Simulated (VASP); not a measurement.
Wanted: the native input for a VASP 6.6.1 run.

```yaml
Task: electric field gradients
Functional: revPBE
Potentials_or_basis: VASP PAW PBE potentials, release 64 (Ge_d)
Cutoff: 520 eV
k_mesh: 11 × 11 × 11
Occupations: methfessel-paxton, width 0.025 eV
Spin: no spin polarisation
Dipole_correction: no
Further_INCAR_settings: ALGO = Normal; EDIFF = 1e-08; NBANDS = 21
```

The structure of Ge lies in POSCAR:

```
Ge
1.0
    0.0000000000      2.9372003299      2.9372003299
    2.9372003299      0.0000000000      2.9372003299
    2.9372003299      2.9372003299      0.0000000000
Ge
2
Direct
    0.0000000000      0.0000000000      0.0000000000
    0.2500000000      0.2500000000      0.2500000000
```

These files were run (other wordings do the same):

INCAR

```
SYSTEM = Ge
PREC = Accurate ; ENCUT = 520
EDIFF = 1E-8 ; ISMEAR = 1
SIGMA = 0.025 ; LREAL = .False.
LASPH = .True. ; NELM = 60
ALGO = Normal ; ISIF = 2
LWAVE = .False. ; LCHARG = .False.
GGA = RE ; LEFG = .True.
NBANDS = 21
```

KPOINTS

```
Automatic mesh
0
Gamma
  11 11 11
  0 0 0
```

Potentials or basis: VASP PAW PBE potentials, release 64 (Ge_d).

Run with:

```sh
$ cat potpaw_PBE.64/Ge_d/POTCAR > POTCAR
$ mpirun -np 1 vasp_std > vasp.out
```

Results of the run:

- Pressure: -2.0 GPa
- Band gap on the k mesh: zero (band 14 reaches 4.04 eV, above the bottom of band 15 at 3.98 eV)

Caveat: without QUAD_EFG the Cq values of the log hold for a quadrupole moment of 1 mb, not for the nuclei; the PAW data sets were made with another functional, which shifts forces and pressure a little.

Wall time 19 s on 1 thread of Intel(R) Xeon(R) 6975P-C (Granite Rapids) (shared host), peak memory 0.19 GiB.
